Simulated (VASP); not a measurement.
# CdO3 (Pm-3n) in VASP: single point with PBE

Aim: the single point of CdO3 with PBE.

All numbers are computed with VASP 6.6.1; they aren't measurements. Logs are shortened: lines on timing, memory, paths and dates and some standing lists are left out, and cuts for length are marked.

### 1 The cell of the first run

The structure is cubic, space group Pm-3n (No. 223). The conventional cell has a = 4.383 Å, b = 4.383 Å, c = 4.383 Å, α = 90.00°, β = 90.00°, γ = 90.00°. Within 3.2 Å of Cd (site symmetry m-3) lie 12 O at 2.45 Å. O (site symmetry -4m2) has 10 O at 2.19 to 2.68 Å and 4 Cd at 2.45 Å within 2.9 Å.

The cell was generated, and may not be a known phase.

### 2 Single point, PBE

The input, INCAR:

```
SYSTEM = CdO3
PREC = Accurate ; ENCUT = 600
EDIFF = 1E-6 ; ISMEAR = 0
SIGMA = 0.2 ; LREAL = .False.
LASPH = .True. ; NELM = 120
ALGO = Normal ; ISIF = 2
LWAVE = .False. ; LCHARG = .False.
GGA = PE ; NBANDS = 40
GGA_COMPAT = .False.
```

The input, KPOINTS:

```
Automatic mesh
0
Gamma
  4 4 4
  0 0 0
```

The input, POSCAR:

```
CdO3
1.0
    4.3834708481      0.0000000000      0.0000000000
    0.0000000000      4.3834708481      0.0000000000
    0.0000000000      0.0000000000      4.3834708481
Cd O
2 6
Direct
    0.0000000000      0.0000000000      0.0000000000
    0.5000000000      0.5000000000      0.5000000000
    0.5000000000      0.2500000000      0.0000000000
    0.0000000000      0.5000000000      0.7500000000
    0.7500000000      0.0000000000      0.5000000000
    0.5000000000      0.7500000000      0.0000000000
    0.0000000000      0.5000000000      0.2500000000
    0.2500000000      0.0000000000      0.5000000000
```

Potentials or basis: VASP PAW PBE potentials, release 64 (Cd, O).

On the command line:

```
cat potpaw_PBE.64/Cd/POTCAR potpaw_PBE.64/O/POTCAR > POTCAR
mpirun -np 1 vasp_std > vasp.out
```

OUTCAR:

```text
SYSTEM = CdO3
   PREC = Accurate
   ENCUT = 600
   EDIFF = 1E-6
   ISMEAR = 0
   LREAL = .False.
   LASPH = .True.
   NELM = 120
   ISIF = 2
   GGA = PE

 ion  position               nearest neighbor table
   1  0.000  0.000  0.000-   3 2.45   4 2.45   5 2.45   6 2.45   7 2.45   8 2.45   5 2.45   8 2.45
                             4 2.45   7 2.45   3 2.45   6 2.45
   2  0.500  0.500  0.500-   3 2.45   4 2.45   5 2.45   6 2.45   7 2.45   8 2.45   3 2.45   6 2.45
                             5 2.45   8 2.45   4 2.45   7 2.45
   3  0.500  0.250  0.000-   1 2.45   2 2.45   2 2.45   1 2.45
   4  0.000  0.500  0.750-   1 2.45   2 2.45   1 2.45   2 2.45
   5  0.750  0.000  0.500-   1 2.45   2 2.45   1 2.45   2 2.45
   6  0.500  0.750  0.000-   1 2.45   2 2.45   2 2.45   1 2.45
   7  0.000  0.500  0.250-   1 2.45   2 2.45   1 2.45   2 2.45
   8  0.250  0.000  0.500-   1 2.45   2 2.45   1 2.45   2 2.45

  LATTYP: Found a simple cubic cell.
 ALAT       =     4.3834708481

  Lattice vectors:

 A1 = (   4.3834708481,   0.0000000000,   0.0000000000)
 A2 = (   0.0000000000,   4.3834708481,   0.0000000000)
 A3 = (   0.0000000000,   0.0000000000,   4.3834708481)

Analysis of symmetry for initial positions (statically):
=====================================================================
 Subroutine PRICEL returns:
 Original cell was already a primitive cell.

 Routine SETGRP: Setting up the symmetry group for a
 simple cubic supercell.

 Subroutine GETGRP returns: Found 48 space group operations
 (whereof 24 operations were pure point group operations)
 out of a pool of 48 trial point group operations.

The static configuration has the point symmetry T_h .
 The point group associated with its full space group is O_h .

Analysis of symmetry for dynamics (positions and initial velocities):
=====================================================================
 Subroutine PRICEL returns:
 Original cell was already a primitive cell.

 Routine SETGRP: Setting up the symmetry group for a
 simple cubic supercell.

 Subroutine GETGRP returns: Found 48 space group operations
 (whereof 24 operations were pure point group operations)
 out of a pool of 48 trial point group operations.

The dynamic configuration has the point symmetry T_h .
 The point group associated with its full space group is O_h .

 Subroutine INISYM returns: Found 48 space group operations
 (whereof 24 operations are pure point group operations),
 and found     1 'primitive' translations

----------------------------------------------------------------------------------------

                                     Primitive cell

  volume of cell :      84.2276

  direct lattice vectors                    reciprocal lattice vectors
     4.383470848  0.000000000  0.000000000     0.228129725  0.000000000  0.000000000
     0.000000000  4.383470848  0.000000000     0.000000000  0.228129725  0.000000000
     0.000000000  0.000000000  4.383470848     0.000000000  0.000000000  0.228129725

  length of vectors
     4.383470848  4.383470848  4.383470848     0.228129725  0.228129725  0.228129725

  position of ions in fractional coordinates (direct lattice)
     0.000000000  0.000000000  0.000000000
     0.500000000  0.500000000  0.500000000
     0.500000000  0.250000000  0.000000000
     0.000000000  0.500000000  0.750000000
     0.750000000  0.000000000  0.500000000
     0.500000000  0.750000000  0.000000000
     0.000000000  0.500000000  0.250000000
     0.250000000  0.000000000  0.500000000

  ion indices of the primitive-cell ions
   primitive index   ion index
                 1           1
                 2           2
                 3           3
                 4           4
                 5           5
                 6           6
                 7           7
                 8           8

----------------------------------------------------------------------------------------

 KPOINTS: Automatic mesh

Automatic generation of k-mesh.
 Grid dimensions read from file:
 generate k-points for:    4    4    4

 Generating k-lattice:

  Cartesian coordinates                     Fractional coordinates (reciprocal lattice)
     0.057032431  0.000000000  0.000000000     0.250000000  0.000000000  0.000000000
     0.000000000  0.057032431  0.000000000     0.000000000  0.250000000  0.000000000
     0.000000000  0.000000000  0.057032431     0.000000000  0.000000000  0.250000000

  Length of vectors
     0.057032431  0.057032431  0.057032431

  Shift w.r.t. Gamma in fractional coordinates (k-lattice)
     0.000000000  0.000000000  0.000000000

 Subroutine IBZKPT returns following result:
 ===========================================

 Found     10 irreducible k-points:

 Following reciprocal coordinates:
            Coordinates               Weight
  0.000000  0.000000  0.000000      1.000000
  0.250000  0.000000  0.000000      6.000000
  0.500000  0.000000  0.000000      3.000000
  0.250000  0.250000  0.000000     12.000000
  0.500000  0.250000  0.000000     12.000000
  0.500000  0.500000  0.000000      3.000000
  0.250000  0.250000  0.250000      8.000000
  0.500000  0.250000  0.250000     12.000000
  0.500000  0.500000  0.250000      6.000000
  0.500000  0.500000  0.500000      1.000000
   k-points           NKPTS =     10   k-points in BZ     NKDIM =     10   number of bands    NBANDS=     40
   number of dos      NEDOS =    301   number of ions     NIONS =      8
   total plane-waves  NPLWV =  46656
   dimension x,y,z NGX =    36 NGY =   36 NGZ =   36
   dimension x,y,z NGXF=    72 NGYF=   72 NGZF=   72
   ions per type =               2   6
   NGX,Y,Z   is equivalent  to a cutoff of  13.65, 13.65, 13.65 a.u.
   NGXF,Y,Z  is equivalent  to a cutoff of  27.31, 27.31, 27.31 a.u.
 SYSTEM =  CdO3
   PREC   = accura    normal or accurate (medium, high low for compatibility)
   ISTART =      0    job   : 0-new  1-cont  2-samecut
   ICHARG =      2    charge: 1-file 2-atom 10-const
   ISPIN  =      1    spin polarized calculation?
   LNONCOLLINEAR =      F non collinear calculations
   LSORBIT =      F    spin-orbit coupling
   LASPH  =      T    aspherical Exc in radial PAW
   ENCUT  =  600.0 eV  44.10 Ry    6.64 a.u.   8.75  8.75  8.75*2*pi/ulx,y,z
   NELM   =    120;   NELMIN=  2; NELMDL= -5     # of ELM steps
   EDIFF  = 0.1E-05   stopping-criterion for ELM
   LREAL  =      F    real-space projection
   EDIFFG = 0.1E-04   stopping-criterion for IOM
   NSW    =      0    number of steps for IOM
   IBRION =     -1    ionic relax: 0-MD 1-quasi-New 2-CG
   NFREE  =      0    steps in history (QN), initial steepest desc. (CG)
   ISIF   =      2    stress and relaxation
   ISYM   =      2    0-nonsym 1-usesym 2-fastsym
   POTIM  = 0.5000    time-step for ionic-motion
   TEBEG  =    0.0;   TEEND  =   0.0 temperature during run
   PSTRESS=    0.0 pullay stress
   NELECT =      60.0000    total number of electrons
   NUPDOWN=      -1.0000    fix difference up-down
   EMIN   =  10.00;   EMAX   =-10.00  energy-range for DOS
   EFERMI =   0.00;   METHOD = LEGACY
   ISMEAR =     0;   SIGMA  =   0.20  broadening in eV -4-tet -1-fermi 0-gaus
   EFERMI_NEDOS =   21; number of points for ismear=-14 and -15
   IALGO  =     38    algorithm
   IMIX   =      4    mixing-type and parameters
     AMIX     =   0.40;   BMIX     =  1.00
     AMIX_MAG =   1.60;   BMIX_MAG =  1.00
  volume/ion in A,a.u.               =      10.53        71.05
  Fermi-wavevector in a.u.,A,eV,Ry     =   1.462089  2.762947 29.085230  2.137704
  Thomas-Fermi vector in A             =   2.578344
   LORBIT       =      0    0 simple, 1 ext, 2 COOP (PROOUT), +10 PAW based schemes
   GGA     = PE    functional components
   LHFCALC =     F    Hartree Fock is set to
   AEXX    =    0.0000 exact exchange contribution
   IVDW    =     0    specifies the selected vdW correction
   LEPSILON=     F    determine dielectric tensor
   LRPA    =     F    only Hartree local field effects (RPA)
 non-spin polarized calculation
 Gauss-broadening in eV      SIGMA  =   0.20
  energy-cutoff  :      600.00
  volume of cell :       84.23
 maximum number of plane-waves:      2832
 NGX is ok and might be reduce to    36
   NGX = 17   NGY = 17   NGZ = 17

 number of electron      59.9999951 magnetization

 Free energy of the ion-electron system (eV)
  ---------------------------------------------------
  ext. energy  EPLUGINS =         0.00000000
  ---------------------------------------------------
  free energy    TOTEN  =       -25.82972759 eV

  energy without entropy =      -25.49308297  energy(sigma->0) =      -25.66140528

 E-fermi :   1.2537     XC(G=0): -11.8130

 val. band max:        1.2401785797   @ k =   0.2500   0.2500   0.2500
 cond. band min:       1.2701665517   @ k =   0.5000   0.2500   0.0000
 fundamental gap:      0.0299879720
 Fermi energy:         1.2537464011

 k-point     1 :       0.0000    0.0000    0.0000
  band No.  band energies     occupation
      1     -17.3363      2.00000
      2     -15.6822      2.00000
      3     -15.6822      2.00000
      4     -14.1085      2.00000
      5     -14.1085      2.00000
      6     -14.1085      2.00000
[... 32 lines left out ...]
     39      13.8965      0.00000
     40      14.2198      0.00000

 k-point     2 :       0.2500    0.0000    0.0000
  band No.  band energies     occupation
      1     -17.1031      2.00000
      2     -15.9174      2.00000
      3     -15.4952      2.00000
      4     -14.4149      2.00000
      5     -14.1260      2.00000
      6     -14.1260      2.00000
[... 32 lines left out ...]
     39      13.9748      0.00000
     40      13.9748      0.00000

 k-point     3 :       0.5000    0.0000    0.0000
  band No.  band energies     occupation
      1     -16.5156      2.00000
      2     -16.5156      2.00000
      3     -15.0065      2.00000
      4     -15.0065      2.00000
      5     -14.1433      2.00000
      6     -14.1433      2.00000
[... 32 lines left out ...]
     39      13.9747      0.00000
     40      13.9747      0.00000

 k-point     4 :       0.2500    0.2500    0.0000
  band No.  band energies     occupation
      1     -16.8810      2.00000
      2     -15.8772      2.00000
      3     -15.5430      2.00000
      4     -14.5274      2.00000
      5     -14.3645      2.00000
      6     -14.1436      2.00000
[... 32 lines left out ...]
     39      14.0858      0.00000
     40      14.3336      0.00000

 k-point     5 :       0.5000    0.2500    0.0000
  band No.  band energies     occupation
      1     -16.3745      2.00000
      2     -16.2882      2.00000
      3     -15.1771      2.00000
      4     -15.0657      2.00000
      5     -14.4143      2.00000
      6     -14.1611      2.00000
[... 32 lines left out ...]
     39      14.1783      0.00000
     40      14.4642      0.00000

 k-point     6 :       0.5000    0.5000    0.0000
  band No.  band energies     occupation
      1     -16.1772      2.00000
      2     -15.8618      2.00000
      3     -15.4036      2.00000
      4     -15.4036      2.00000
      5     -14.5958      2.00000
      6     -14.1787      2.00000
[... 32 lines left out ...]
     39      14.4660      0.00000
     40      14.9536      0.00000

 k-point     7 :       0.2500    0.2500    0.2500
  band No.  band energies     occupation
      1     -16.6674      2.00000
      2     -15.6865      2.00000
      3     -15.6865      2.00000
      4     -14.5187      2.00000
      5     -14.5187      2.00000
      6     -14.4070      2.00000
[... 32 lines left out ...]
     39      13.4448      0.00000
     40      14.3547      0.00000

 k-point     8 :       0.5000    0.2500    0.2500
  band No.  band energies     occupation
      1     -16.1491      2.00000
      2     -16.1491      2.00000
      3     -15.1671      2.00000
      4     -15.1671      2.00000
      5     -14.4948      2.00000
      6     -14.4948      2.00000
[... 32 lines left out ...]
     39      14.1489      0.00000
     40      14.1489      0.00000

 k-point     9 :       0.5000    0.5000    0.2500
  band No.  band energies     occupation
      1     -15.9425      2.00000
      2     -15.7128      2.00000
      3     -15.3579      2.00000
      4     -15.3579      2.00000
      5     -14.8290      2.00000
      6     -14.5505      2.00000
[... 32 lines left out ...]
     39      14.2894      0.00000
     40      14.4286      0.00000

 k-point    10 :       0.5000    0.5000    0.5000
  band No.  band energies     occupation
      1     -15.3111      2.00000
      2     -15.3111      2.00000
      3     -15.3111      2.00000
      4     -15.3111      2.00000
      5     -15.3111      2.00000
      6     -15.3111      2.00000
[... 32 lines left out ...]
     39      13.6545      0.00000
     40      13.6545      0.00000

------------------------ aborting loop because EDIFF is reached ----------------------------------------

  FORCE on cell =-STRESS in cart. coord.  units (eV):
  Direction    XX          YY          ZZ          XY          YZ          ZX
  --------------------------------------------------------------------------------------
  -------------------------------------------------------------------------------------
  Total        0.2400319      0.2400319      0.2400319     -0.0000000     -0.0000000      0.0000000
  in kB        4.5658875      4.5658875      4.5658875     -0.0000000     -0.0000000      0.0000000
  external PRESSURE =       4.5658875 kB  Pullay stress =       0.0000000 kB

 VOLUME and BASIS-vectors are now :
 -----------------------------------------------------------------------------
  energy-cutoff  :      600.00
  volume of cell :       84.23
      direct lattice vectors                 reciprocal lattice vectors
     4.383470848  0.000000000  0.000000000     0.228129725  0.000000000  0.000000000
     0.000000000  4.383470848  0.000000000     0.000000000  0.228129725  0.000000000
     0.000000000  0.000000000  4.383470848     0.000000000  0.000000000  0.228129725

 POSITION                                       TOTAL-FORCE (eV/Angst)
 -----------------------------------------------------------------------------------
      0.00000      0.00000      0.00000        -0.000000      0.000000     -0.000000
      2.19174      2.19174      2.19174        -0.000000      0.000000     -0.000000
      2.19174      1.09587      0.00000         0.000000      0.000000     -0.000000
      0.00000      2.19174      3.28760         0.000000     -0.000000     -0.000000
      3.28760      0.00000      2.19174         0.000000      0.000000      0.000000
      2.19174      3.28760      0.00000        -0.000000     -0.000000      0.000000
      0.00000      2.19174      1.09587         0.000000      0.000000      0.000000
      1.09587      0.00000      2.19174        -0.000000     -0.000000     -0.000000
 -----------------------------------------------------------------------------------
    total drift:                                0.000000      0.000000      0.000000

  FREE ENERGIE OF THE ION-ELECTRON SYSTEM (eV)
  ---------------------------------------------------
  free  energy   TOTEN  =       -25.8297275923 eV

  energy  without entropy=      -25.4930829744  energy(sigma->0) =      -25.66140528
```

Run time: 32 s. Hardware: 1 thread of Intel Xeon 8481C, shared host; peak memory 0.21 GiB.

What came out:

- Free energy: -25.8297 eV
- Pressure: 0.5 GPa
- Band gap on the k mesh: zero (bands 30 and 31 overlap by 0.22 eV)

Caveat: semilocal functionals underestimate gaps, and a narrow one can read as zero.

The gap in the log of VASP goes by the Fermi energy; the results here count the filled bands.